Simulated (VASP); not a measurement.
# AlP in VASP: further runs, part 2 of 2

VASP 6.6.1. Earlier steps stand in the parts before.

### 5 Relaxation of the atoms, PBE+D3(BJ) (layers slid over each other)

File INCAR:

```
SYSTEM = AlP
ALGO = Normal
DIPOL = 0.5 0.5 0.358
EDIFF = 1E-7
EDIFFG = -0.003
ENCUT = 450
GGA = PE
GGA_COMPAT = .False.
IBRION = 2
IDIPOL = 3
ISIF = 2
ISMEAR = 0
IVDW = 12
LASPH = .True.
LCHARG = .False.
LDIPOL = .True.
LREAL = .False.
LWAVE = .False.
NELM = 120
NELMDL = -8
NELMIN = 4
NSW = 40
PREC = Accurate
SIGMA = 0.05
```

File KPOINTS:

```
k-points
0
Gamma
  9 9 1
  0 0 0
```

File POSCAR:

```
AlP
1.0
    3.9263056458      0.0000000000      0.0000000000
   -1.9631528229      3.4002804323      0.0000000000
    0.0000000000      0.0000000000     17.5175017991
Al P
2 2
Selective dynamics
Direct
    0.3333333333      0.6666666667      0.2853194450  F F T
    1.0000000000      1.0000000000      0.4306827925  F F T
    0.6666666667      0.3333333333      0.2568859448  F F F
    1.3333333333      0.6666666667      0.4591713613  F F T
```

Potentials or basis: VASP PAW PBE potentials, release 64 (Al, P).

Started as:

```console
cat potpaw_PBE.64/Al/POTCAR potpaw_PBE.64/P/POTCAR > POTCAR
mpirun -np 1 vasp_std > vasp.out
```

OUTCAR:

```text
SYSTEM = AlP
   EDIFF = 1E-7
   EDIFFG = -0.003
   ENCUT = 450
   GGA = PE
   IBRION = 2
   ISIF = 2
   ISMEAR = 0
   IVDW = 12
   LASPH = .True.
   LREAL = .False.
   NELM = 120
   NELMDL = -8
   NELMIN = 4
   NSW = 40
   PREC = Accurate
 IVDW          = 12

 ion  position               nearest neighbor table
   1  0.333  0.667  0.285-   3 2.32   3 2.32   3 2.32   4 3.05
   2  0.000  0.000  0.431-   4 2.32   4 2.32   4 2.32
   3  0.667  0.333  0.257-   1 2.32   1 2.32   1 2.32
   4  0.333  0.667  0.459-   2 2.32   2 2.32   2 2.32   1 3.05

  LATTYP: Found a hexagonal cell.
 ALAT       =     3.9263056458
 C/A-ratio  =     4.4615736469

  Lattice vectors:

 A1 = (   3.9263056458,   0.0000000000,   0.0000000000)
 A2 = (  -1.9631528229,   3.4002804323,   0.0000000000)
 A3 = (   0.0000000000,   0.0000000000,  17.5175017991)

Analysis of symmetry for initial positions (statically):
=====================================================================
 Subroutine PRICEL returns:
 Original cell was already a primitive cell.

 Routine SETGRP: Setting up the symmetry group for a
 hexagonal supercell.

 Subroutine GETGRP returns: Found  6 space group operations
 (whereof  6 operations were pure point group operations)
 out of a pool of 24 trial point group operations.

The static configuration has the point symmetry C_3v.

Analysis of symmetry for dynamics (positions and initial velocities):
=====================================================================
 Subroutine PRICEL returns:
 Original cell was already a primitive cell.

 Routine SETGRP: Setting up the symmetry group for a
 hexagonal supercell.

 Subroutine GETGRP returns: Found  6 space group operations
 (whereof  6 operations were pure point group operations)
[... 148 lines left out ...]

 number of electron      15.9999998 magnetization

 Free energy of the ion-electron system (eV)
  ---------------------------------------------------
  ext. energy  EPLUGINS =         0.00000000
  ---------------------------------------------------
  free energy    TOTEN  =       -18.98481020 eV

  energy without entropy =      -18.98481020  energy(sigma->0) =      -18.98481020

------------------------ aborting loop because EDIFF is reached ----------------------------------------

 Edisp (eV)   -0.80775

 E8    (eV) :    -0.3513
[... 111 lines left out ...]
  FREE ENERGIE OF THE ION-ELECTRON SYSTEM (eV)
  ---------------------------------------------------
  free  energy   TOTEN  =       -19.8407621345 eV

  energy  without entropy=      -19.8407621345  energy(sigma->0) =      -19.84076213

[... ionic steps 4 to 12 ...]

--------------------------------------- Ionic step       13  -------------------------------------------

 number of electron      15.9999998 magnetization

------------------------ aborting loop because EDIFF is reached ----------------------------------------
[... 79 lines left out ...]
--------------------------------------- Ionic step       15  -------------------------------------------

 number of electron      15.9999998 magnetization

 dipolmoment           0.000000      0.000000     -0.066090 electrons x Angstroem

 Free energy of the ion-electron system (eV)
  ---------------------------------------------------
  ext. energy  EPLUGINS =         0.00000000
  ---------------------------------------------------
  free energy    TOTEN  =       -19.06681785 eV

  energy without entropy =      -19.06681785  energy(sigma->0) =      -19.06681785

 E-fermi :  -1.8889     XC(G=0):  -3.8889

 val. band max:       -2.1526640061   @ k =   0.2222   0.2222   0.0000
 cond. band min:      -1.3784778109   @ k =   0.4444  -0.0000   0.0000
 fundamental gap:      0.7741861951
 Fermi energy:        -1.8889135125

 k-point     1 :       0.0000    0.0000    0.0000
  band No.  band energies     occupation
      1     -13.6020      2.00000
      2     -12.1027      2.00000
      3      -6.1978      2.00000
      4      -3.4100      2.00000
      5      -3.4100      2.00000
      6      -2.5363      2.00000
      7      -2.3867      2.00000
      8      -2.3867      2.00000
      9      -0.1646      0.00000
     10       0.7104      0.00000
     11       1.6911      0.00000
     12       1.6911      0.00000
[... 153 lines left out ...]
      1     -11.9044      2.00000
      2     -10.8614      2.00000
      3      -7.8319      2.00000
      4      -6.8768      2.00000
      5      -6.0297      2.00000
      6      -5.2145      2.00000
      7      -3.5971      2.00000
      8      -2.2775      2.00000
      9      -0.7216      0.00000
     10       1.9841      0.00000
     11       2.7680      0.00000
     12       3.6287      0.00000

------------------------ aborting loop because EDIFF is reached ----------------------------------------

 vacuum level on the upper side and lower side of the slab       (xc-potential included)        -0.451         0.410

 Edisp (eV)   -0.85191

 E8    (eV) :    -0.3723

  FORCE on cell =-STRESS in cart. coord.  units (eV):
  Direction    XX          YY          ZZ          XY          YZ          ZX
  --------------------------------------------------------------------------------------
  -------------------------------------------------------------------------------------
  Total      -2.30455    -2.30455    -0.02214    -0.00000    -0.00000    -0.00000
  in kB     -15.78795   -15.78795    -0.15167    -0.00000    -0.00000    -0.00000
  external pressure =      -10.58 kB  Pullay stress =        0.00 kB
[... 19 lines left out ...]
  FREE ENERGIE OF THE ION-ELECTRON SYSTEM (eV)
  ---------------------------------------------------
  free  energy   TOTEN  =       -19.9187303946 eV

  energy  without entropy=      -19.9187303946  energy(sigma->0) =      -19.91873039

 reached required accuracy - stopping structural energy minimisation

 vacuum level on the upper side and lower side of the slab         3.198         4.091
```

OSZICAR:

```text
N       E                     dE             d eps       ncg     rms          rms(c)
DAV:   1     0.753170082495E+02    0.75317E+02   -0.46589E+03   288   0.842E+02
DAV:   2    -0.111413616716E+02   -0.86458E+02   -0.82385E+02   484   0.146E+02
DAV:   3    -0.196446957871E+02   -0.85033E+01   -0.84057E+01   360   0.505E+01
DAV:   4    -0.199520136006E+02   -0.30732E+00   -0.30686E+00   380   0.122E+01
[... 211 lines left out ...]
       N       E                     dE             d eps       ncg     rms          rms(c)
DAV:   1    -0.190668180322E+02    0.21558E-04   -0.19644E-04   288   0.101E-01    0.723E-03
DAV:   2    -0.190668176773E+02    0.35496E-06   -0.12144E-05   372   0.298E-02    0.423E-03
DAV:   3    -0.190668178755E+02   -0.19825E-06   -0.26016E-06   344   0.118E-02    0.254E-03
DAV:   4    -0.190668178498E+02    0.25683E-07   -0.21481E-07   300   0.322E-03
  15 F= -.19918730E+02 E0= -.19918730E+02  d E =-.704693E-05
```

CONTCAR:

```text
AlP
   1.00000000000000
     3.9263056457999999    0.0000000000000000    0.0000000000000000
    -1.9631528228999999    3.4002804323000002    0.0000000000000000
     0.0000000000000000    0.0000000000000000   17.5175017990999997
  Al              P
     2     2
Selective dynamics
Direct
     0.3333333332999970    0.6666666667000030    0.2948412909530043   F   F   T
     0.0000000000000000    0.0000000000000000    0.4120904242765456   F   F   T
     0.6666666667000030    0.3333333332999970    0.2568859447999969   F   F   F
     0.3333333332999970    0.6666666667000030    0.4455990541286509   F   F   T

  0.00000000E+00  0.00000000E+00  0.00000000E+00
  0.00000000E+00  0.00000000E+00  0.00000000E+00
  0.00000000E+00  0.00000000E+00  0.00000000E+00
  0.00000000E+00  0.00000000E+00  0.00000000E+00
```

It took 12 min on 1 thread of Oxide Virtual Turin-like, shared host; peak memory 0.28 GiB.

Results:

```yaml
Free_energy: -19.9187 eV
Energy_gained_by_relaxing: 31.5 meV/atom
Ionic_steps: 15
Band_gap_on_the_k_mesh: 0.77 eV (least direct gap 1.20 eV)
Dispersion_energy_per_atom: -0.213 eV
```

Step by step:
| step | energy change (eV) | largest force on free atoms (eV/Å) | pressure (GPa) |
| --- | --- | --- | --- |
| 1 | 0.0000 | 0.4448 | -1.13 |
| 2 | -0.0139 | 0.4086 | -1.14 |
| 3 | -0.0482 | 0.2640 | -1.15 |
| 4 | -0.0643 | 0.4474 | -1.10 |
| 5 | -0.0688 | 0.3823 | -1.14 |
| 6 | -0.0854 | 0.3310 | -1.21 |
| 7 | -0.1099 | 0.2324 | -1.39 |
| 8 | -0.1186 | 0.1559 | -1.33 |
| 9 | -0.1208 | 0.2111 | -1.29 |
| 10 | -0.1260 | 0.0155 | -1.08 |
| 11 | -0.1260 | 0.0219 | -1.06 |
| 12 | -0.1261 | 0.0145 | -1.06 |
| 13 | -0.1262 | 0.0077 | -1.05 |
| 14 | -0.1262 | 0.0078 | -1.06 |
| 15 | -0.1262 | 0.0020 | -1.06 |

Final structure:
```cif
data_structure
_symmetry_space_group_name_H-M 'P 1'
_symmetry_Int_Tables_number 1
_cell_length_a 3.9263
_cell_length_b 3.9263
_cell_length_c 17.5175
_cell_angle_alpha 90.000
_cell_angle_beta 90.000
_cell_angle_gamma 120.000
_cell_volume 233.87
loop_
_atom_site_label
_atom_site_type_symbol
_atom_site_fract_x
_atom_site_fract_y
_atom_site_fract_z
_atom_site_occupancy
Al1 Al 0.33333 0.66667 0.29484 1
Al2 Al 0.00000 0.00000 0.41209 1
P1 P 0.66667 0.33333 0.25689 1
P2 P 0.33333 0.66667 0.44560 1
```

Levels at points of the mesh, in eV from the valence-band top:
| k point | band 4 | band 5 | band 6 | band 7 | band 8 | band 9 | band 10 | band 11 | band 12 |
| --- | --- | --- | --- | --- | --- | --- | --- | --- | --- |
| (0.00, 0.00, 0.00) | -1.26 | -1.26 | -0.38 | -0.23 | -0.23 | 1.99 | 2.86 | 3.84 | 3.84 |

Caveat: the cell differs from its parent crystal (layers slid over each other); semilocal functionals underestimate gaps, and a narrow one can read as zero.

### 6 Overview

| task | cell | cutoff (eV) | atoms held fixed (from 0) | gap on the mesh (eV) | largest force (eV/Å) |
| --- | --- | --- | --- | --- | --- |
| single point | as given, atomic positions A | 400 | - | 0.77 | 0.01 |
| single point | as given, atomic positions B | 400 | - | 0.78 | 0.01 |
| relaxation of the atoms | atoms relaxed, atomic positions C | 450 | [2] | 0.77 | - |
| relaxation of the atoms | atoms relaxed, atomic positions D | 450 | [2] | 0.77 | - |

Alike in all rows: level PBE+D3(BJ); potentials or basis VASP PAW PBE potentials, release 64 (Al, P); no spin polarisation; k mesh 9 × 9 × 1; smearing gaussian 0.05 eV.

Caveats: semilocal functionals underestimate gaps, and a narrow one can read as zero.

Absolute energies hang on the potentials; compare differences alone.
